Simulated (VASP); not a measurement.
# AgI (zincblende type) (F-43m) in VASP: settings compared

Aim: see how the results for AgI (zincblende type) move with the level of theory and the settings. Levels: PBEsol, PBEsol+D3(BJ). Tasks: single point.

Program: VASP 6.6.1. These are calculated values, not measurements. Logs are shortened: lines on timing, memory, paths and dates and some standing lists are left out, and cuts for length are marked.

**1. The cell of the first run**

Symmetry: F-43m, No. 216, cubic system. The conventional cell has a = 4.754 Å, b = 4.754 Å, c = 4.754 Å, α = 90.00°, β = 90.00°, γ = 90.00°. Within 2.7 Å of Ag (site symmetry -43m) lie 4 I at 2.06 Å. Within 2.7 Å of I (site symmetry -43m) lie 4 Ag at 2.06 Å.

**2. Single point, PBEsol (volume scaled by 0.4)**

INCAR

```
SYSTEM = AgI
ALGO = Normal
EDIFF = 1E-6
ENCUT = 500
GGA = PS
GGA_COMPAT = .False.
ISIF = 2
ISMEAR = -1
LASPH = .True.
LCHARG = .False.
LREAL = .False.
LWAVE = .False.
NBANDS = 16
NELM = 120
PREC = Accurate
SIGMA = 0.05
```

KPOINTS

```
k-points
0
Gamma
  12 12 12
  0 0 0
```

POSCAR

```
AgI
1.0
    0.0000000000      2.3770076546      2.3770076546
    2.3770076546      0.0000000000      2.3770076546
    2.3770076546      2.3770076546      0.0000000000
Ag I
1 1
Direct
    0.0000000000      0.0000000000      0.0000000000
    0.2500000000      0.2500000000      0.2500000000
```

Potentials or basis: VASP PAW PBE potentials, release 64 (Ag, I).

The run is started by

```sh
$ cat potpaw_PBE.64/Ag/POTCAR potpaw_PBE.64/I/POTCAR > POTCAR
$ mpirun -np 1 vasp_std > vasp.out
```

OUTCAR:

```text
SYSTEM = AgI
   EDIFF = 1E-6
   ENCUT = 500
   GGA = PS
   ISIF = 2
   ISMEAR = -1
   LASPH = .True.
   LREAL = .False.
   NELM = 120
   PREC = Accurate

 ion  position               nearest neighbor table
   1  0.000  0.000  0.000-   2 2.06   2 2.06   2 2.06   2 2.06
   2  0.250  0.250  0.250-   1 2.06   1 2.06   1 2.06   1 2.06

  LATTYP: Found a face centered cubic cell.
 ALAT       =     4.7540153092

  Lattice vectors:

 A1 = (   0.0000000000,   2.3770076546,   2.3770076546)
 A2 = (   2.3770076546,   0.0000000000,   2.3770076546)
 A3 = (   2.3770076546,   2.3770076546,   0.0000000000)

Analysis of symmetry for initial positions (statically):
=====================================================================
 Subroutine PRICEL returns:
 Original cell was already a primitive cell.

 Routine SETGRP: Setting up the symmetry group for a
 face centered cubic supercell.

 Subroutine GETGRP returns: Found 24 space group operations
 (whereof 24 operations were pure point group operations)
 out of a pool of 48 trial point group operations.

The static configuration has the point symmetry T_d .

Analysis of symmetry for dynamics (positions and initial velocities):
=====================================================================
 Subroutine PRICEL returns:
 Original cell was already a primitive cell.

 Routine SETGRP: Setting up the symmetry group for a
 face centered cubic supercell.

 Subroutine GETGRP returns: Found 24 space group operations
 (whereof 24 operations were pure point group operations)
 out of a pool of 48 trial point group operations.

The dynamic configuration has the point symmetry T_d .

 Subroutine INISYM returns: Found 24 space group operations
 (whereof 24 operations are pure point group operations),
 and found     1 'primitive' translations

----------------------------------------------------------------------------------------

                                     Primitive cell

  volume of cell :      26.8610

  direct lattice vectors                    reciprocal lattice vectors
     0.000000000  2.377007655  2.377007655    -0.210348502  0.210348502  0.210348502
     2.377007655  0.000000000  2.377007655     0.210348502 -0.210348502  0.210348502
     2.377007655  2.377007655  0.000000000     0.210348502  0.210348502 -0.210348502

  length of vectors
     3.361596463  3.361596463  3.361596463     0.364334293  0.364334293  0.364334293

  position of ions in fractional coordinates (direct lattice)
     0.000000000  0.000000000  0.000000000
     0.250000000  0.250000000  0.250000000

  ion indices of the primitive-cell ions
   primitive index   ion index
                 1           1
                 2           2

----------------------------------------------------------------------------------------

 KPOINTS: k-points

Automatic generation of k-mesh.
 Grid dimensions read from file:
 generate k-points for:   12   12   12

 Generating k-lattice:

  Cartesian coordinates                     Fractional coordinates (reciprocal lattice)
    -0.017529042  0.017529042  0.017529042     0.083333333  0.000000000  0.000000000
     0.017529042 -0.017529042  0.017529042     0.000000000  0.083333333  0.000000000
     0.017529042  0.017529042 -0.017529042     0.000000000  0.000000000  0.083333333

  Length of vectors
     0.030361191  0.030361191  0.030361191

  Shift w.r.t. Gamma in fractional coordinates (k-lattice)
     0.000000000  0.000000000  0.000000000

 Subroutine IBZKPT returns following result:
 ===========================================

 Found     72 irreducible k-points:

 Following reciprocal coordinates:
            Coordinates               Weight
  0.000000  0.000000  0.000000      1.000000
  0.083333  0.000000  0.000000      8.000000
  0.166667  0.000000  0.000000      8.000000
  0.250000  0.000000  0.000000      8.000000
  0.333333  0.000000  0.000000      8.000000
  0.416667  0.000000  0.000000      8.000000
[... 16 lines left out ...]
  0.500000  0.166667  0.000000     24.000000
 -0.416667  0.166667  0.000000     24.000000
 [... further k-points ...]
   k-points           NKPTS =     72   k-points in BZ     NKDIM =     72   number of bands    NBANDS=     16
   number of dos      NEDOS =    301   number of ions     NIONS =      2
   total plane-waves  NPLWV =  21952
   dimension x,y,z NGX =    28 NGY =   28 NGZ =   28
   dimension x,y,z NGXF=    56 NGYF=   56 NGZF=   56
   ions per type =               1   1
   NGX,Y,Z   is equivalent  to a cutoff of  13.85, 13.85, 13.85 a.u.
   NGXF,Y,Z  is equivalent  to a cutoff of  27.69, 27.69, 27.69 a.u.
 SYSTEM =  AgI
   PREC   = accura    normal or accurate (medium, high low for compatibility)
   ISTART =      0    job   : 0-new  1-cont  2-samecut
   ICHARG =      2    charge: 1-file 2-atom 10-const
   ISPIN  =      1    spin polarized calculation?
   LNONCOLLINEAR =      F non collinear calculations
   LSORBIT =      F    spin-orbit coupling
   LASPH  =      T    aspherical Exc in radial PAW
   ENCUT  =  500.0 eV  36.75 Ry    6.06 a.u.   6.13  6.13  6.13*2*pi/ulx,y,z
   NELM   =    120;   NELMIN=  2; NELMDL= -5     # of ELM steps
   EDIFF  = 0.1E-05   stopping-criterion for ELM
   LREAL  =      F    real-space projection
   EDIFFG = 0.1E-04   stopping-criterion for IOM
   NSW    =      0    number of steps for IOM
   IBRION =     -1    ionic relax: 0-MD 1-quasi-New 2-CG
   NFREE  =      0    steps in history (QN), initial steepest desc. (CG)
   ISIF   =      2    stress and relaxation
   ISYM   =      2    0-nonsym 1-usesym 2-fastsym
   POTIM  = 0.5000    time-step for ionic-motion
   TEBEG  =    0.0;   TEEND  =   0.0 temperature during run
   PSTRESS=    0.0 pullay stress
   NELECT =      18.0000    total number of electrons
   NUPDOWN=      -1.0000    fix difference up-down
   EMIN   =  10.00;   EMAX   =-10.00  energy-range for DOS
   EFERMI =   0.00;   METHOD = LEGACY
   ISMEAR =    -1;   SIGMA  =   0.05  broadening in eV -4-tet -1-fermi 0-gaus
   EFERMI_NEDOS =   21; number of points for ismear=-14 and -15
   IALGO  =     38    algorithm
   IMIX   =      4    mixing-type and parameters
     AMIX     =   0.40;   BMIX     =  1.00
     AMIX_MAG =   1.60;   BMIX_MAG =  1.00
  volume/ion in A,a.u.               =      13.43        90.63
  Fermi-wavevector in a.u.,A,eV,Ry     =   1.432600  2.707222 27.923837  2.052344
  Thomas-Fermi vector in A             =   2.552210
   LORBIT       =      0    0 simple, 1 ext, 2 COOP (PROOUT), +10 PAW based schemes
   GGA     = PS    functional components
   LHFCALC =     F    Hartree Fock is set to
   AEXX    =    0.0000 exact exchange contribution
   IVDW    =     0    specifies the selected vdW correction
   LEPSILON=     F    determine dielectric tensor
   LRPA    =     F    only Hartree local field effects (RPA)
 non-spin polarized calculation
  energy-cutoff  :      500.00
  volume of cell :       26.86
 maximum number of plane-waves:       701
 NGX is ok and might be reduce to    28
   NGX = 13   NGY = 13   NGZ = 13

 number of electron      17.9999999 magnetization

 Free energy of the ion-electron system (eV)
  ---------------------------------------------------
  ext. energy  EPLUGINS =         0.00000000
  ---------------------------------------------------
  free energy    TOTEN  =        11.69978569 eV

  energy without entropy =       11.70060192  energy(sigma->0) =       11.70019381

 E-fermi :  21.1785     XC(G=0): -13.5713

 val. band max:       21.0514913329   @ k =  -0.0833   0.0833   0.0000
 cond. band min:      21.2013348685   @ k =   0.0000   0.0000   0.0000
 fundamental gap:      0.1498435356
 Fermi energy:        21.1784878329

 k-point     1 :       0.0000    0.0000    0.0000
  band No.  band energies     occupation
      1      -1.9746      2.00000
      2       6.2705      2.00000
      3       6.2705      2.00000
      4       6.2705      2.00000
      5       9.0201      2.00000
      6       9.0201      2.00000
[... 8 lines left out ...]
     15      29.1455      0.00000
     16      29.1455      0.00000

 k-point     2 :       0.0833    0.0000    0.0000
  band No.  band energies     occupation
      1      -1.8594      2.00000
      2       6.2218      2.00000
      3       6.3183      2.00000
      4       6.3183      2.00000
      5       8.9952      2.00000
      6       8.9952      2.00000
[... 8 lines left out ...]
     15      28.9191      0.00000
     16      28.9191      0.00000

 k-point     3 :       0.1667    0.0000    0.0000
  band No.  band energies     occupation
      1      -1.5327      2.00000
      2       6.1182      2.00000
      3       6.4430      2.00000
      4       6.4430      2.00000
      5       8.9445      2.00000
      6       8.9445      2.00000
[... 8 lines left out ...]
     15      28.7027      0.00000
     16      28.9504      0.00000

 k-point     4 :       0.2500    0.0000    0.0000
  band No.  band energies     occupation
      1      -1.0560      2.00000
      2       6.0681      2.00000
      3       6.5927      2.00000
      4       6.5927      2.00000
      5       8.9261      2.00000
      6       8.9261      2.00000
[... 8 lines left out ...]
     15      29.0191      0.00000
     16      29.6452      0.00000
[... 324 lines left out ...]
 k-point    22 :       0.4167    0.1667    0.0000
  band No.  band energies     occupation
      1      -0.1185      2.00000
      2       6.0145      2.00000
      3       6.9912      2.00000
      4       7.0440      2.00000
      5       8.9710      2.00000
      6       9.1575      2.00000
[... 8 lines left out ...]
     15      32.3791      0.00000
     16      33.2515      0.00000

 k-point    23 :       0.5000    0.1667    0.0000
  band No.  band energies     occupation
      1       0.1658      2.00000
      2       6.2882      2.00000
      3       7.0654      2.00000
      4       7.1572      2.00000
      5       9.1377      2.00000
      6       9.3148      2.00000
[... 8 lines left out ...]
     15      32.2759      0.00000
     16      33.3452      0.00000

 k-point    24 :      -0.4167    0.1667    0.0000
  band No.  band energies     occupation
      1       0.2029      2.00000
      2       6.4564      2.00000
      3       7.0355      2.00000
      4       7.1383      2.00000
      5       9.0132      2.00000
      6       9.3470      2.00000
[... 8 lines left out ...]
     15      30.9894      0.00000
     16      32.1018      0.00000

 [... further k-points ...]

------------------------ aborting loop because EDIFF is reached ----------------------------------------

  FORCE on cell =-STRESS in cart. coord.  units (eV):
  Direction    XX          YY          ZZ          XY          YZ          ZX
  --------------------------------------------------------------------------------------
  -------------------------------------------------------------------------------------
  Total       56.6315229     56.6315229     56.6315229     -0.0000000      0.0000000     -0.0000000
  in kB     3377.9023190   3377.9023190   3377.9023190     -0.0000000      0.0000000     -0.0000000
  external PRESSURE =    3377.9023190 kB  Pullay stress =       0.0000000 kB

 VOLUME and BASIS-vectors are now :
 -----------------------------------------------------------------------------
  energy-cutoff  :      500.00
  volume of cell :       26.86
      direct lattice vectors                 reciprocal lattice vectors
     0.000000000  2.377007655  2.377007655    -0.210348502  0.210348502  0.210348502
     2.377007655  0.000000000  2.377007655     0.210348502 -0.210348502  0.210348502
     2.377007655  2.377007655  0.000000000     0.210348502  0.210348502 -0.210348502

 POSITION                                       TOTAL-FORCE (eV/Angst)
 -----------------------------------------------------------------------------------
      0.00000      0.00000      0.00000        -0.000000     -0.000000     -0.000000
      1.18850      1.18850      1.18850         0.000000      0.000000      0.000000
 -----------------------------------------------------------------------------------
    total drift:                                0.000000      0.000000      0.000000

  FREE ENERGIE OF THE ION-ELECTRON SYSTEM (eV)
  ---------------------------------------------------
  free  energy   TOTEN  =        11.6997856903 eV

  energy  without entropy=       11.7006019228  energy(sigma->0) =       11.70019381
```

Run time: 20 s. Hardware: 1 thread of Intel Xeon 6975P-C (Granite Rapids), shared host; peak memory 0.17 GiB.

Results:

- Free energy: 11.6998 eV
- Pressure: 337.8 GPa

Levels at points of the mesh, in eV from the Fermi level:
```
           k point  band 5  band 6  band 7  band 8  band 9  band 10  band 11  band 12  band 13  band 14
(0.00, 0.00, 0.00)  -12.16  -12.16    0.02    0.02    0.02     0.48     2.90     2.90     2.90     6.91
(0.50, 0.00, 0.00)  -12.04  -12.04  -10.85   -3.50   -3.50     0.09     3.97     3.97     6.07    10.32
(0.50, 0.50, 0.00)  -11.95  -11.81   -9.32   -8.11   -8.11     0.50     0.58     9.22    12.42    12.42
```

Caveat: the PAW data sets were made with another functional, which shifts forces and pressure a little; spin-orbit coupling is left out, which moves the levels of the heavy elements.

**3. Single point, PBEsol (volume scaled by 0.4)**

INCAR

```
PREC = Accurate ; ENCUT = 500
EDIFF = 1E-6 ; ISMEAR = -1
SIGMA = 0.05 ; LREAL = F
LASPH = T ; NELM = 120
ALGO = Normal ; ISIF = 2
LWAVE = F ; LCHARG = T
GGA = PS ; LELF = T
LVHAR = T ; NBANDS = 16
GGA_COMPAT = F
```

KPOINTS

```
regular mesh
0
Gamma
  12 12 12
```

POSCAR is that of step 2.

Potentials or basis: VASP PAW PBE potentials, release 64 (Ag, I).

The run is started by

```sh
$ cat potpaw_PBE.64/Ag/POTCAR potpaw_PBE.64/I/POTCAR > POTCAR
$ mpirun -np 1 vasp_std > vasp.out
```

It took 17 s on 1 thread of Intel Xeon 6975P-C (Granite Rapids), shared host; peak memory 0.18 GiB.

Results (log left out):

```yaml
Free_energy: 11.6998 eV
Pressure: 337.8 GPa
```

Levels at points of the mesh, in eV from the Fermi level:
```
           k point  band 6  band 7  band 8  band 9  band 10  band 11  band 12  band 13
(0.00, 0.00, 0.00)  -12.16    0.02    0.02    0.02     0.48     2.90     2.90     2.90
(0.50, 0.00, 0.00)  -12.04  -10.85   -3.50   -3.50     0.09     3.97     3.97     6.07
(0.50, 0.50, 0.00)  -11.81   -9.32   -8.11   -8.11     0.50     0.58     9.22    12.42
```

Caveat: the PAW data sets were made with another functional, which shifts forces and pressure a little; spin-orbit coupling is left out, which moves the levels of the heavy elements.

**4. Single point, PBEsol+D3(BJ)**

INCAR

```
SYSTEM = AgI
PREC     = Accurate       ! precision mode
ENCUT    = 500            ! plane-wave cutoff, eV
EDIFF    = 1E-6           ! SCF threshold, eV
ISMEAR   = -1             ! smearing method
SIGMA    = 0.05           ! smearing width, eV
LREAL    = .False.        ! projectors in reciprocal space
LASPH    = .True.         ! aspherical terms in the spheres
NELM     = 120            ! most SCF steps
ALGO     = Normal         ! electronic algorithm
ISIF     = 2              ! what is computed and relaxed
LWAVE    = .False.        ! write WAVECAR
LCHARG   = .False.        ! write CHGCAR
GGA      = PS             ! functional
IVDW     = 12             ! dispersion correction
NBANDS   = 16             ! bands
GGA_COMPAT= .False.
```

KPOINTS

```
Automatic mesh
0
Gamma
  12 12 12
  0 0 0
```

POSCAR is that of step 3.

The run is started by

```sh
$ cat potpaw_PBE.64/Ag/POTCAR potpaw_PBE.64/I/POTCAR > POTCAR
$ mpirun -np 1 vasp_std > vasp.out
```

Wall time 19 s (1 thread of Intel Xeon 6975P-C (Granite Rapids), shared host); peak memory 0.18 GiB.

Results (log left out):

- Free energy: 10.1051 eV
- Pressure: 328.1 GPa
- Dispersion energy per atom: -0.797 eV

Levels at points of the mesh, in eV from the Fermi level:
```tsv
k point	band 7	band 8	band 9	band 10	band 11	band 12
(0.00, 0.00, 0.00)	0.02	0.02	0.02	0.48	2.90	2.90
(0.50, 0.00, 0.00)	-10.85	-3.50	-3.50	0.09	3.97	3.97
(0.50, 0.50, 0.00)	-9.32	-8.11	-8.11	0.50	0.58	9.22
```

Caveat: the PAW data sets were made with another functional, which shifts forces and pressure a little; spin-orbit coupling is left out, which moves the levels of the heavy elements; pairwise dispersion overbinds metals, which lowers pressure and volume.
